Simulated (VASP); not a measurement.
Runs of VASP 6.6.1 on Si. The structure is that of space group Fd-3m (No. 227), or close to it. The cells are those of the table. 

| task | cell | k mesh | smearing | gap on the mesh (eV) | pressure (GPa) |
| --- | --- | --- | --- | --- | --- |
| relaxation of cell and atoms | relaxed from a = 3.838 Å, angles 60.0°, 2 atoms | 10 × 10 × 10 | gaussian 0.02 eV | 0.57 | 0.0 |
| single point | a = 3.838 Å, angles 60.0°, 2 atoms | 6 × 6 × 6 | gaussian 0.1 eV | 0.70 | (a) |
| single point | a = 3.715 Å, angles 60.0°, 2 atoms | 12 × 12 × 12 | gaussian 0.02 eV | 0.38 | 10.6 |
| single point | a = 3.872 Å, angles 60.0°, 2 atoms | 12 × 12 × 12 | gaussian 0.02 eV | (b) | -2.6 |

Alike in all rows: level PBE+D3(BJ); potentials or basis VASP PAW PBE potentials, release 64 (Si); no spin polarisation; cutoff (eV) 500.

Task: Estimate the missing entries.

Result: (a) -0.3; (b) 0.62.

Caveats: the cell stands under pressure (at least some runs).

A k mesh can miss the band edges.

Wall times with 2 atoms in the input: PBE+D3(BJ) single point (3 runs), 12 to 22 s each; PBE+D3(BJ) cell relaxation, 24 s. They ran on one MPI rank of Intel Xeon 8481C. The times give a sense of scale, and aren't a controlled comparison. The hosts were shared, so the times are rough.
